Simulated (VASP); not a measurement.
The system is GaN (NiAs type).

```
Ga N
1.0
     3.36524    0.00000    0.00000
    -1.68262    2.91438    0.00000
     0.00000    0.00000    5.04786
Ga N
2 2
Direct
  0.00000 0.00000 0.00000
  0.00000 0.00000 0.50000
  0.33333 0.66667 0.25000
  0.66667 0.33333 0.75000
```

```yaml
Program: VASP 6.6.1
Task: relaxation of cell and atoms
Functional: r2SCAN
Potentials_or_basis: VASP PAW PBE potentials, release 64 (Ga_d, N)
Cutoff: 600 eV
k_mesh: 12 × 12 × 7
Occupations: fermi-dirac, width 0.08 eV
Spin: no spin polarisation
```

At the start: pressure -29.2 GPa; volume 12.38 Å³/atom.

How do energy, volume and symmetry change on relaxing?

Over 12 steps the energy falls by 446.1 meV/atom and the volume is 9.64 Å³/atom (-22.1 %); space group P6_3/mmc (No. 194, to 0.1 Å) before and after.

The path:
| step | energy change (eV) | largest force (eV/Å) | pressure (GPa) | volume (Å³) |
| --- | --- | --- | --- | --- |
| 1 | 0.0000 | 0.0000 | -29.15 | 49.51 |
| 2 | -1.4688 | 0.0000 | 29.16 | 34.84 |
| 3 | -1.7605 | 0.0000 | 3.30 | 38.14 |
| 4 | -1.7712 | 0.0000 | -1.93 | 38.84 |
| 5 | -1.7844 | 0.0000 | 0.20 | 38.54 |
| 6 | -1.7844 | 0.0000 | 0.14 | 38.55 |
| 7 | -1.7844 | 0.0000 | -0.48 | 38.59 |
| 8 | -1.7844 | 0.0000 | 0.02 | 38.57 |
| 9 | -1.7844 | 0.0000 | -0.06 | 38.57 |
| 10 | -1.7844 | 0.0000 | -0.01 | 38.57 |
| 11 | -1.7844 | 0.0000 | 0.06 | 38.57 |
| 12 | -1.7844 | 0.0000 | 0.04 | 38.57 |

Final structure:
```yaml
crystal:
  lattice:
    - [2.97235, 0.00000, 0.00000]
    - [-1.48618, 2.57413, 0.00000]
    - [0.00000, 0.00000, 5.04052]
  atoms:
    - { symbol: Ga, position: [0.00000, 0.00000, 0.00000] }
    - { symbol: Ga, position: [0.00000, 0.00000, 0.50000] }
    - { symbol: N, position: [0.33333, 0.66667, 0.25000] }
    - { symbol: N, position: [0.66667, 0.33333, 0.75000] }
```

Caveat: the volume moved by over 15 % at a fixed basis, so the end points are rough; the PAW data sets were made with another functional, which shifts forces and pressure a little.

The r2SCAN cell relaxation behind this (4 atoms in its input) needed 29 min of wall time on one MPI rank of AMD EPYC 9R45 (Zen 5). Command: `mpirun -np 1 vasp_std > vasp.out`. The host was shared with other jobs, which can slow a run.
